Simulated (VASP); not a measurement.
Input of a VASP 6.6.1 run:

INCAR

```
SYSTEM = ZnCd2Te2S
PREC = Accurate ; ENCUT = 520
EDIFF = 1E-6 ; ISMEAR = 0
SIGMA = 0.1 ; LREAL = .False.
LASPH = .True. ; NELM = 60
ALGO = Fast ; ISIF = 2
LWAVE = .False. ; LCHARG = .True.
GGA = PE ; LELF = .True.
LVHAR = .True. ; NBANDS = 36
```

Contents of KPOINTS:

```
Automatic mesh
0
Gamma
  8 8 6
  0 0 0
```

The input POSCAR:

```
ZnCd2Te2S
1.0
    5.3610074722      0.0000000000      0.0000000000
    0.0000000000      5.3610074722      0.0000000000
    0.0000000000      0.0000000000      6.0950917925
Zn Cd Te S
1 2 2 1
Direct
    0.5000000000      0.5000000000      0.0000000000
    0.5000000000      0.0000000000      0.5000000000
    0.0000000000      0.5000000000      0.5000000000
    0.5000000000      0.0000000000      0.0000000000
    0.0000000000      0.5000000000      0.0000000000
    0.0000000000      0.0000000000      0.5000000000
```

Potentials or basis: VASP PAW PBE potentials, release 64 (Zn, Cd, Te, S).

Launch:

```sh
$ cat potpaw_PBE.64/Zn/POTCAR potpaw_PBE.64/Cd/POTCAR potpaw_PBE.64/Te/POTCAR potpaw_PBE.64/S/POTCAR > POTCAR
$ mpirun -np 1 vasp_std > vasp.out
```

Question: Estimate the pressure.

Answer: 0.0 GPa.

Question: Predict the band gap on the k mesh.

Answer: Zero (bands 27 and 28 overlap by 1.40 eV).

Caveat: spin-orbit coupling is left out, which moves the levels of the heavy elements.

The PBE single point behind this (6 atoms in its input) took 6.8 min of wall time on one MPI rank of virtual AMD Turin. The host was shared with other jobs, which can slow a run.
